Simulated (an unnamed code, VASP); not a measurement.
**K: VASP beside the unnamed code**

```
K
1.0
     0.00000    4.58340    4.58340
     4.58340    0.00000    4.58340
     4.58340    4.58340    0.00000
K
2
Direct
  0.12500 0.12500 0.12500
  0.87500 0.87500 0.87500
```

Alike in both runs: task relaxation of cell and atoms; functional BLYP; k mesh 6 × 6 × 6; occupations fermi-dirac, width 0.1 eV; no spin polarisation.

|  | VASP | unnamed code |
| --- | --- | --- |
| version | VASP 6.6.1 | unnamed code |
| potentials or method | VASP PAW PBE potentials, release 64 (K_sv) | plane waves (420 eV) with PAW, scalar-relativistic |
| plane-wave cutoff (eV) | 600 | 420 |
| valence electrons in the cell | 18 | 18 |

```csv
,VASP,unnamed code,unnamed code less VASP
relaxed volume (Å³/atom),133.65,130.98,-2.669
relaxed length of the cell vector where the two differ most in proportion (Å),7.231,7.182,-0.0485
```

VASP's potentials were made for PBE, not for BLYP.

Noted on VASP's run: the volume moved by over 15 %.
